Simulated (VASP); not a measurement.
Wanted: the native input for a VASP 6.6.1 run.

```
Task                   : single point
Functional             : r2SCAN
Potentials or basis    : VASP PAW PBE potentials, release 64 (Rh_pv)
Cutoff                 : 520 eV
k mesh                 : 24 × 24 × 12
Occupations            : gaussian, width 0.15 eV
Spin                   : no spin polarisation
Dipole correction      : no
Further INCAR settings : ALGO = Normal; EDIFF = 1e-07; NBANDS = 22
```

Crystal: Rh.

```
Rh
1.0
     2.94186    0.00000    0.00000
    -1.47093    2.54772    0.00000
     0.00000    0.00000    3.81636
Rh
2
Direct
  0.66667 0.33333 0.75000
  0.33333 0.66667 0.25000
```

This isn't the form of Rh at room conditions, which is fcc.

This cell differs from its parent crystal: ratio of the length along z to the lengths across it x 0.8, volume and fractional coordinates fixed.

These files were run (other wordings do the same):

POSCAR

```
Rh
1.0
    2.9418579932      0.0000000000      0.0000000000
   -1.4709289966      2.5477237564      0.0000000000
    0.0000000000      0.0000000000      3.8163561304
Rh
2
Direct
    0.6666666667      0.3333333333      0.7500000000
    0.3333333333      0.6666666667      0.2500000000
```

INCAR.step1

```
SYSTEM = Rh
PREC = Accurate ; ENCUT = 520
ISMEAR = 0 ; SIGMA = 0.15
LREAL = .False. ; LASPH = .True.
NELM = 100 ; NBANDS = 22
GGA = PE ; ALGO = Normal
EDIFF = 1E-4 ; LWAVE = .True.
LCHARG = .False.
```

INCAR.step2

```
SYSTEM = Rh
PREC = Accurate ; ENCUT = 520
EDIFF = 1E-7 ; ISMEAR = 0
SIGMA = 0.15 ; LREAL = .False.
LASPH = .True. ; NELM = 100
ALGO = Normal ; ISIF = 2
LWAVE = .False. ; LCHARG = .False.
METAGGA = R2SCAN ; LMIXTAU = .True.
NBANDS = 22 ; ISTART = 1
```

KPOINTS

```
regular mesh
0
Gamma
  24 24 12
  0 0 0
```

Potentials or basis: VASP PAW PBE potentials, release 64 (Rh_pv).

Launch:

```sh
$ cat potpaw_PBE.64/Rh_pv/POTCAR > POTCAR
$ cp INCAR.step1 INCAR
$ mpirun -np 1 vasp_std > vasp.out
$ cp INCAR.step2 INCAR
$ mpirun -np 1 vasp_std > vasp.out
```

It gave:

```json
{"Pressure": "3.5 GPa", "Band gap on the k mesh": "zero (bands 15 and 16 overlap by 1.24 eV)"}
```

Caveat: the stress differs along the axes, from -9 to 28 GPa; the PAW data sets were made with another functional, which shifts forces and pressure a little.

Wall time 5.8 min on 1 thread of Intel(R) Xeon(R) 6975P-C (Granite Rapids) (shared host), peak memory 0.32 GiB.
